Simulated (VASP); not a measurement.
A run of VASP 6.6.1:

File INCAR:

```
SYSTEM = BeS2
ALGO = Normal ; EDIFF = 1E-6
ENCUT = 600 ; GGA = PE
GGA_COMPAT = .False. ; ISIF = 2
ISMEAR = 0 ; LASPH = .True.
LCHARG = .False. ; LREAL = .False.
LWAVE = .False. ; NBANDS = 23
NELM = 120 ; PREC = Accurate
SIGMA = 0.2
```

Contents of KPOINTS:

```
k-points
0
Gamma
  3 3 4
  0 0 0
```

POSCAR

```
BeS2
1.0
    6.3562292754      0.0000000000      0.0000000000
    0.0000000000      6.3562292754      0.0000000000
    0.0000000000      0.0000000000      3.4811052479
Be S
2 4
Direct
    0.0000000000      0.5000000000      0.0000000000
    0.5000000000      0.0000000000      0.0000000000
    0.3731889350      0.8731889350      0.5000000000
    0.6268110650      0.1268110650      0.5000000000
    0.1268110650      0.3731889350      0.5000000000
    0.8731889350      0.6268110650      0.5000000000
```

Potentials or basis: VASP PAW PBE potentials, release 64 (Be, S).

Launch:

```sh
$ cat potpaw_PBE.64/Be/POTCAR potpaw_PBE.64/S/POTCAR > POTCAR
$ mpirun -np 1 vasp_std > vasp.out
```

Hardware: 1 thread of Intel Xeon 8481C, with other jobs on the host.

Q: Estimate the wall time of this run.

A: Run time: 36 s on 1 thread of Intel Xeon 8481C (shared host), peak memory 0.26 GiB. Counts: scf iterations 13, k points 9.
